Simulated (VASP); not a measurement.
## Fe: relaxation of cell and atoms with PBEsol

The system is Fe.

```
CELL_PARAMETERS angstrom
2.51184 0.00000 0.00000
-1.25592 2.17531 0.00000
0.00000 0.00000 3.97109
ATOMIC_POSITIONS crystal
Fe 0.33333 0.66667 0.25000
Fe 0.66667 0.33333 0.75000
```

This isn't the form of Fe at room conditions, which is bcc.

- Program: VASP 6.6.1
- Task: relaxation of cell and atoms
- Functional: PBEsol
- Potentials or basis: VASP PAW PBE potentials, release 64 (Fe)
- Cutoff: 600 eV
- k mesh: 12 × 12 × 6
- Occupations: gaussian, width 0.1 eV
- Spin: no spin polarisation
- Dipole correction: no
- Further INCAR settings: ALGO = Normal; EDIFF = 1e-06; IBRION = 2; EDIFFG = -0.05; NSW = 80; ISIF = 3

The relaxed volume is 9.80 Å³/atom. The relaxed cell is a = 2.429 Å, b = 2.429 Å, c = 3.838 Å, α = 90.00°, β = 90.00°, γ = 120.00°, the space group after relaxing (to 0.1 Å) is P6_3/mmc (No. 194) and the energy gained by relaxing is 94.6 meV/atom. The ionic steps are 4, the pressure after relaxing is -0.3 GPa and the band gap on the k mesh is zero (bands 8 and 9 overlap by 1.97 eV).

Stress tensor (GPa, compression positive):
```
-0.71  0.00  0.00
 0.00 -0.71  0.00
 0.00  0.00  0.51
```

The path:
| step | energy change (eV) | largest force (eV/Å) | pressure (GPa) | volume (Å³) |
| --- | --- | --- | --- | --- |
| 1 | 0.0000 | 0.0000 | -26.07 | 21.70 |
| 2 | 0.4323 | 0.0000 | 78.09 | 16.61 |
| 3 | -0.1888 | 0.0000 | -1.57 | 19.68 |
| 4 | -0.1892 | 0.0000 | -0.30 | 19.61 |

Final structure:
```yaml
crystal:
  lattice:
    - [2.42879, 0.00000, 0.00000]
    - [-1.21439, 2.10339, 0.00000]
    - [0.00000, 0.00000, 3.83841]
  atoms:
    - { symbol: Fe, position: [0.33333, 0.66667, 0.25000] }
    - { symbol: Fe, position: [0.66667, 0.33333, 0.75000] }
```

Levels at points of the mesh, in eV from the Fermi level:
| k point | band 5 | band 6 | band 7 | band 8 | band 9 | band 10 | band 11 | band 12 |
| --- | --- | --- | --- | --- | --- | --- | --- | --- |
| (0.00, 0.00, 0.00) | -1.59 | -1.23 | -1.23 | -0.86 | -0.86 | 0.56 | 0.79 | 0.79 |
| (0.50, 0.00, 0.00) | -2.04 | -1.58 | -1.10 | 0.89 | 1.13 | 1.18 | 2.84 | 5.06 |
| (0.00, 0.00, 0.50) | -1.85 | -1.85 | -1.85 | -1.85 | 0.37 | 0.37 | 0.37 | 0.37 |
| (0.50, 0.00, 0.50) | -0.66 | -0.66 | 0.14 | 0.14 | 1.04 | 1.04 | 2.60 | 2.60 |

Wall time 85 s on 1 thread of Intel Xeon 8259CL, with other jobs on the host, peak memory 0.16 GiB.

Caveat: the PAW data sets were made with another functional, which shifts forces and pressure a little; the run has no spin polarisation. Spin polarisation is off, so any magnetic state and its effect on volume and gap are missing.
